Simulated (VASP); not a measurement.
Runs of VASP 6.6.1 on SnSe2. The structure is that of space group P-3m1 (No. 164), or close to it. The cells are those of the table. 

```tsv
cell	gap on the mesh (eV)	pressure (GPa)	largest force (eV/Å)
a = 3.861, b = 3.861, c = 6.217 Å, angles 90.0, 90.0, 120.0°, 3 atoms	(b)	2.8	0.39
a = 3.886, b = 3.886, c = 6.256 Å, angles 90.0, 90.0, 120.0°, 3 atoms	0.74	(a)	0.22
a = 3.836, b = 3.836, c = 6.177 Å, angles 90.0, 90.0, 120.0°, 3 atoms	0.77	4.2	0.57
a = 3.759, b = 3.759, c = 6.053 Å, angles 90.0, 90.0, 120.0°, 3 atoms	(c)	9.5	1.20
```

Alike in all rows: task single point; level PBE; potentials or basis VASP PAW PBE potentials, release 64 (Sn_d, Se); no spin polarisation; k mesh 5 × 5 × 3; cutoff (eV) 500; smearing gaussian 0.01 eV.

Problem. Fill in the values left out.

Solution. (a) 1.5; (b) 0.76; (c) 0.83.

Caveats: spin-orbit coupling is left out, which moves the levels of the heavy elements; this functional lacks dispersion, which binds layers or chains, so the pressure and a relaxed spacing across them are unreliable; semilocal functionals underestimate gaps, and a narrow one can read as zero (at least some runs); the cell stands under pressure (at least some runs); forces of over 1 eV/Å act on the atoms, so gaps and moduli don't describe the material at rest (at least some runs).

A k mesh can miss the band edges, and the runs leave out spin-orbit coupling on Se, Sn.

Timing: 4 timed runs behind this (PBE single point; inputs of 3 atoms) took 12 to 30 s of wall time each, on one MPI rank of Intel Xeon 8481C. Launch command: `mpirun -np 1 vasp_std > vasp.out`. The hosts were shared with other jobs, which can slow a run.
